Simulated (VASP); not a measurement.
# CdF2 in VASP: settings compared

The runs below take CdF2 through relaxation of cell and atoms, single point, with PBE, PBEsol, LDA, r2SCAN, PBE0.

Program: VASP 6.6.1. These are calculated values, not measurements. Logs are shortened: lines on timing, memory, paths and dates and some standing lists are left out, and cuts for length are marked.

**1. The cell of the first run**

The cell holds a slab with vacuum, 3 atoms: a = 2.741 Å, b = 2.741 Å, c = 18.000 Å, α = 90.00°, β = 90.00°, γ = 120.00°.

**2. Relaxation of cell and atoms, PBE**

File INCAR:

```
SYSTEM = CdF2
  ALGO = Normal
  DIPOL = 0.5 0.5 0.500
  EDIFF = 1E-7
  EDIFFG = -0.005
  ENCUT = 700
  GGA = PE
  GGA_COMPAT = .False.
  IBRION = 2
  IDIPOL = 3
  ISIF = 3
  ISMEAR = -1
  LASPH = .True.
  LATTICE_CONSTRAINTS = .TRUE. .TRUE. .FALSE.
  LCHARG = .False.
  LDIPOL = .True.
  LREAL = .False.
  LWAVE = .False.
  NELM = 120
  NELMDL = -8
  NELMIN = 4
  NSW = 80
  PREC = Accurate
  SIGMA = 0.02
```

File KPOINTS:

```
k-points
0
Gamma
  12 12 1
  0 0 0
```

File POSCAR:

```
CdF2
1.0
    2.7408456600      0.0000000000      0.0000000000
   -1.3704228300      2.3736419694      0.0000000000
    0.0000000000      0.0000000000     18.0000000000
Cd F
1 2
Direct
    0.0000000000      0.0000000000      0.5000000000
    0.3333333333      0.6666666667      0.5618727678
    0.6666666667      0.3333333333      0.4381272322
```

Potentials or basis: VASP PAW PBE potentials, release 64 (Cd, F).

The run is started by

```console
cat potpaw_PBE.64/Cd/POTCAR potpaw_PBE.64/F/POTCAR > POTCAR
mpirun -np 1 vasp_std > vasp.out
```

OUTCAR:

```text
SYSTEM = CdF2
   EDIFF = 1E-7
   EDIFFG = -0.005
   ENCUT = 700
   GGA = PE
   IBRION = 2
   ISIF = 3
   ISMEAR = -1
   LASPH = .True.
   LREAL = .False.
   NELM = 120
   NELMDL = -8
   NELMIN = 4
   NSW = 80
   PREC = Accurate

 ion  position               nearest neighbor table
   1  0.000  0.000  0.500-   2 1.94   3 1.94   2 1.94   3 1.94   3 1.94   2 1.94
   2  0.333  0.667  0.562-   1 1.94   1 1.94   1 1.94
   3  0.667  0.333  0.438-   1 1.94   1 1.94   1 1.94

  LATTYP: Found a hexagonal cell.
 ALAT       =     2.7408456600
 C/A-ratio  =     6.5673161618

  Lattice vectors:

 A1 = (   2.7408456600,   0.0000000000,   0.0000000000)
 A2 = (  -1.3704228300,   2.3736419694,   0.0000000000)
 A3 = (   0.0000000000,   0.0000000000,  18.0000000000)

Analysis of symmetry for initial positions (statically):
=====================================================================
 Subroutine PRICEL returns:
 Original cell was already a primitive cell.

 Routine SETGRP: Setting up the symmetry group for a
 hexagonal supercell.

 Subroutine GETGRP returns: Found 12 space group operations
 (whereof 12 operations were pure point group operations)
 out of a pool of 24 trial point group operations.

The static configuration has the point symmetry D_3d.

Analysis of symmetry for dynamics (positions and initial velocities):
=====================================================================
 Subroutine PRICEL returns:
 Original cell was already a primitive cell.

 Routine SETGRP: Setting up the symmetry group for a
 hexagonal supercell.

 Subroutine GETGRP returns: Found 12 space group operations
 (whereof 12 operations were pure point group operations)
 out of a pool of 24 trial point group operations.

The dynamic configuration has the point symmetry D_3d.

 Subroutine INISYM returns: Found 12 space group operations
 (whereof 12 operations are pure point group operations),
 and found     1 'primitive' translations

----------------------------------------------------------------------------------------

                                     Primitive cell

  volume of cell :     117.1042

  direct lattice vectors                    reciprocal lattice vectors
     2.740845660  0.000000000  0.000000000     0.364850898  0.210646764  0.000000000
    -1.370422830  2.373641969  0.000000000     0.000000000  0.421293528  0.000000000
     0.000000000  0.000000000 18.000000000     0.000000000  0.000000000  0.055555556

  length of vectors
     2.740845660  2.740845660 18.000000000     0.421293528  0.421293528  0.055555556

  position of ions in fractional coordinates (direct lattice)
     0.000000000  0.000000000  0.500000000
     0.333333333  0.666666667  0.561872768
     0.666666667  0.333333333  0.438127232

  ion indices of the primitive-cell ions
   primitive index   ion index
                 1           1
                 2           2
                 3           3

----------------------------------------------------------------------------------------

 KPOINTS: k-points

Automatic generation of k-mesh.
 Grid dimensions read from file:
 generate k-points for:   12   12    1

 Generating k-lattice:

  Cartesian coordinates                     Fractional coordinates (reciprocal lattice)
     0.030404241  0.017553897  0.000000000     0.083333333  0.000000000  0.000000000
     0.000000000  0.035107794  0.000000000     0.000000000  0.083333333  0.000000000
     0.000000000  0.000000000  0.055555556     0.000000000  0.000000000  1.000000000

  Length of vectors
     0.035107794  0.035107794  0.055555556

  Shift w.r.t. Gamma in fractional coordinates (k-lattice)
     0.000000000  0.000000000  0.000000000

 Subroutine IBZKPT returns following result:
 ===========================================

 Found     19 irreducible k-points:

 Following reciprocal coordinates:
            Coordinates               Weight
  0.000000  0.000000  0.000000      1.000000
  0.083333 -0.000000  0.000000      6.000000
  0.166667  0.000000  0.000000      6.000000
  0.250000 -0.000000  0.000000      6.000000
  0.333333  0.000000  0.000000      6.000000
  0.416667 -0.000000  0.000000      6.000000
[... 11 lines left out ...]
  0.333333  0.250000  0.000000     12.000000
  0.333333  0.333333  0.000000      2.000000
   k-points           NKPTS =     19   k-points in BZ     NKDIM =     19   number of bands    NBANDS=     17
   number of dos      NEDOS =    301   number of ions     NIONS =      3
   total plane-waves  NPLWV =  92160
   dimension x,y,z NGX =    24 NGY =   24 NGZ =  160
   dimension x,y,z NGXF=    48 NGYF=   48 NGZF=  320
   ions per type =               1   2
   NGX,Y,Z   is equivalent  to a cutoff of  14.56, 14.56, 14.78 a.u.
   NGXF,Y,Z  is equivalent  to a cutoff of  29.11, 29.11, 29.55 a.u.
 SYSTEM =  CdF2
   PREC   = accura    normal or accurate (medium, high low for compatibility)
   ISTART =      0    job   : 0-new  1-cont  2-samecut
   ICHARG =      2    charge: 1-file 2-atom 10-const
   ISPIN  =      1    spin polarized calculation?
   LNONCOLLINEAR =      F non collinear calculations
   LSORBIT =      F    spin-orbit coupling
   LASPH  =      T    aspherical Exc in radial PAW
   ENCUT  =  700.0 eV  51.45 Ry    7.17 a.u.   5.91  5.91 38.83*2*pi/ulx,y,z
   NELM   =    120;   NELMIN=  4; NELMDL= -8     # of ELM steps
   EDIFF  = 0.1E-06   stopping-criterion for ELM
   LREAL  =      F    real-space projection
   EDIFFG = -.5E-02   stopping-criterion for IOM
   NSW    =     80    number of steps for IOM
   IBRION =      2    ionic relax: 0-MD 1-quasi-New 2-CG
   NFREE  =      1    steps in history (QN), initial steepest desc. (CG)
   ISIF   =      3    stress and relaxation
   ISYM   =      2    0-nonsym 1-usesym 2-fastsym
   POTIM  = 0.5000    time-step for ionic-motion
   TEBEG  =    0.0;   TEEND  =   0.0 temperature during run
   PSTRESS=    0.0 pullay stress
   NELECT =      26.0000    total number of electrons
   NUPDOWN=      -1.0000    fix difference up-down
   EMIN   =  10.00;   EMAX   =-10.00  energy-range for DOS
   EFERMI =   0.00;   METHOD = LEGACY
   ISMEAR =    -1;   SIGMA  =   0.02  broadening in eV -4-tet -1-fermi 0-gaus
   EFERMI_NEDOS =   21; number of points for ismear=-14 and -15
   IALGO  =     38    algorithm
   IMIX   =      4    mixing-type and parameters
     AMIX     =   0.40;   BMIX     =  1.00
     AMIX_MAG =   1.60;   BMIX_MAG =  1.00
  volume/ion in A,a.u.               =      39.03       263.42
  Fermi-wavevector in a.u.,A,eV,Ry     =   0.991308  1.873300 13.370324  0.982691
  Thomas-Fermi vector in A             =   2.123040
   LORBIT       =      0    0 simple, 1 ext, 2 COOP (PROOUT), +10 PAW based schemes
   GGA     = PE    functional components
   LHFCALC =     F    Hartree Fock is set to
   AEXX    =    0.0000 exact exchange contribution
   IVDW    =     0    specifies the selected vdW correction
   LEPSILON=     F    determine dielectric tensor
   LRPA    =     F    only Hartree local field effects (RPA)
 conjugate gradient relaxation of ions
 non-spin polarized calculation
  energy-cutoff  :      700.00
  volume of cell :      117.10
 maximum number of plane-waves:      4964
 NGX is ok and might be reduce to    24
   NGX = 11   NGY = 11   NGZ = 77

--------------------------------------- Ionic step        1  -------------------------------------------

 number of electron      25.9999998 magnetization

 Free energy of the ion-electron system (eV)
  ---------------------------------------------------
  ext. energy  EPLUGINS =         0.00000000
  ---------------------------------------------------
  free energy    TOTEN  =        -4.87617508 eV

  energy without entropy =       -4.87617508  energy(sigma->0) =       -4.87617508

------------------------ aborting loop because EDIFF is reached ----------------------------------------

  FORCE on cell =-STRESS in cart. coord.  units (eV):
  Direction    XX          YY          ZZ          XY          YZ          ZX
  --------------------------------------------------------------------------------------
  -------------------------------------------------------------------------------------
  Total       28.6774556     28.6774556     19.3217747     -0.0000000      0.0000000      0.0000000
  in kB      392.3547369    392.3547369    264.3536414     -0.0000000      0.0000000      0.0000000
  external PRESSURE =     349.6877051 kB  Pullay stress =       0.0000000 kB
[... 92 lines left out ...]
  FREE ENERGIE OF THE ION-ELECTRON SYSTEM (eV)
  ---------------------------------------------------
  free  energy   TOTEN  =       -10.2794466865 eV

  energy  without entropy=      -10.2794466865  energy(sigma->0) =      -10.27944669

 dipolmoment           0.000000      0.000000      0.000000 electrons x Angstroem

[... ionic steps 4 to 9 ...]

--------------------------------------- Ionic step       10  -------------------------------------------

 number of electron      26.0000022 magnetization

------------------------ aborting loop because EDIFF is reached ----------------------------------------

  FORCE on cell =-STRESS in cart. coord.  units (eV):
  Direction    XX          YY          ZZ          XY          YZ          ZX
  --------------------------------------------------------------------------------------
  -------------------------------------------------------------------------------------
  Total        0.0926708      0.0926708     -0.1699551      0.0000000     -0.0000000      0.0000000
  in kB        0.7781304      0.7781304     -1.4270642      0.0000000     -0.0000000      0.0000000
  external PRESSURE =       0.0430655 kB  Pullay stress =       0.0000000 kB
[... 59 lines left out ...]
  energy  without entropy=      -10.5823511358  energy(sigma->0) =      -10.58235114

--------------------------------------- Ionic step       12  -------------------------------------------

 number of electron      26.0000024 magnetization

 dipolmoment           0.000000      0.000000     -0.000000 electrons x Angstroem

 Free energy of the ion-electron system (eV)
  ---------------------------------------------------
  ext. energy  EPLUGINS =         0.00000000
  ---------------------------------------------------
  free energy    TOTEN  =       -10.58246182 eV

  energy without entropy =      -10.58246182  energy(sigma->0) =      -10.58246182

 E-fermi :  -6.8759     XC(G=0):  -2.7642

 val. band max:       -7.3842386037   @ k =   0.0000   0.0000   0.0000
 cond. band min:      -3.5372296989   @ k =   0.0000   0.0000   0.0000
 fundamental gap:      3.8470089048
 Fermi energy:        -6.8759193644

 k-point     1 :       0.0000    0.0000    0.0000
  band No.  band energies     occupation
      1     -27.5793      2.00000
      2     -27.1513      2.00000
      3     -12.8208      2.00000
      4     -12.8208      2.00000
      5     -12.4489      2.00000
      6     -11.8461      2.00000
[... 9 lines left out ...]
     16       1.3348      0.00000
     17       1.9989      0.00000
[... 345 lines left out ...]
      3     -12.2877      2.00000
      4     -12.2877      2.00000
      5     -11.9202      2.00000
      6     -11.9202      2.00000
[... 9 lines left out ...]
     16       3.6668      0.00000
     17       3.7899      0.00000

------------------------ aborting loop because EDIFF is reached ----------------------------------------

 vacuum level on the upper side and lower side of the slab       (xc-potential included)        -0.073        -0.073

  FORCE on cell =-STRESS in cart. coord.  units (eV):
  Direction    XX          YY          ZZ          XY          YZ          ZX
  --------------------------------------------------------------------------------------
  -------------------------------------------------------------------------------------
  Total       -0.0122746     -0.0122746     -0.1434606      0.0000000      0.0000000      0.0000000
  in kB       -0.1025505     -0.1025505     -1.1985689      0.0000000      0.0000000      0.0000000
  external PRESSURE =      -0.4678900 kB  Pullay stress =       0.0000000 kB

 VOLUME and BASIS-vectors are now :
 -----------------------------------------------------------------------------
  energy-cutoff  :      700.00
  volume of cell :      191.77
      direct lattice vectors                 reciprocal lattice vectors
     3.507425632 -0.000000000  0.000000000     0.285109395  0.164607986  0.000000000
    -1.753712816  3.037519699  0.000000000     0.000000000  0.329215972  0.000000000
     0.000000000  0.000000000 18.000000000     0.000000000  0.000000000  0.055555556
[... 9 lines left out ...]
  FREE ENERGIE OF THE ION-ELECTRON SYSTEM (eV)
  ---------------------------------------------------
  free  energy   TOTEN  =       -10.5824618156 eV

  energy  without entropy=      -10.5824618156  energy(sigma->0) =      -10.58246182

 reached required accuracy - stopping structural energy minimisation

 vacuum level on the upper side and lower side of the slab         1.426         1.426
```

It took 6.8 min on 1 thread of Intel Xeon 6975P-C (Granite Rapids), shared host; peak memory 0.33 GiB.

What came out:

```
Free energy                           : -10.5825 eV
Relaxed cell                          : a = 3.507 Å, b = 3.507 Å, c = 18.000 Å, α = 90.00°, β = 90.00°, γ = 120.00°
Space group after relaxing (to 0.1 Å) : P-3m1 (No. 164)
Energy gained by relaxing             : 1902.1 meV/atom
Ionic steps                           : 12
Band gap on the k mesh                : 3.85 eV
```

Step by step:
```csv
step,energy change (eV),largest force (eV/Å),pressure (GPa),volume (Å³)
1,0.0000,8.7333,34.97,117.10
2,-2.4925,2.1910,-6.65,250.02
3,-5.4033,1.0672,-0.74,173.15
4,-5.4088,1.0031,-0.53,171.92
5,-5.4123,0.9166,-0.25,170.35
6,-5.4966,0.8296,-0.38,174.89
7,-5.6465,0.5833,-0.90,188.90
8,-5.6608,0.4903,-1.16,194.74
9,-5.7059,0.0033,0.05,190.66
10,-5.7059,0.0161,0.00,190.81
11,-5.7062,0.0100,-0.02,191.19
12,-5.7063,0.0010,-0.05,191.77
```

Final structure:
```cif
data_structure
_symmetry_space_group_name_H-M 'P 1'
_symmetry_Int_Tables_number 1
_cell_length_a 3.5074
_cell_length_b 3.5074
_cell_length_c 18.0000
_cell_angle_alpha 90.000
_cell_angle_beta 90.000
_cell_angle_gamma 120.000
_cell_volume 191.77
loop_
_atom_site_label
_atom_site_type_symbol
_atom_site_fract_x
_atom_site_fract_y
_atom_site_fract_z
_atom_site_occupancy
Cd1 Cd 0.00000 0.00000 0.50000 1
F1 F 0.33333 0.66667 0.55753 1
F2 F 0.66667 0.33333 0.44247 1
```

Levels at points of the mesh, in eV from the valence-band top:
```tsv
k point	band 11	band 12	band 13	band 14	band 15	band 16
(0.00, 0.00, 0.00)	-0.84	0.00	0.00	3.85	7.34	8.72
(0.50, 0.00, 0.00)	-1.09	-0.30	-0.03	7.44	9.26	10.70
```

Caveat: the volume moved by over 15 % at a fixed basis, so the end points are rough; the relaxation moved the vacuum too, so the length across it says nothing of the material.

(Part 1 of 2 ends here.)
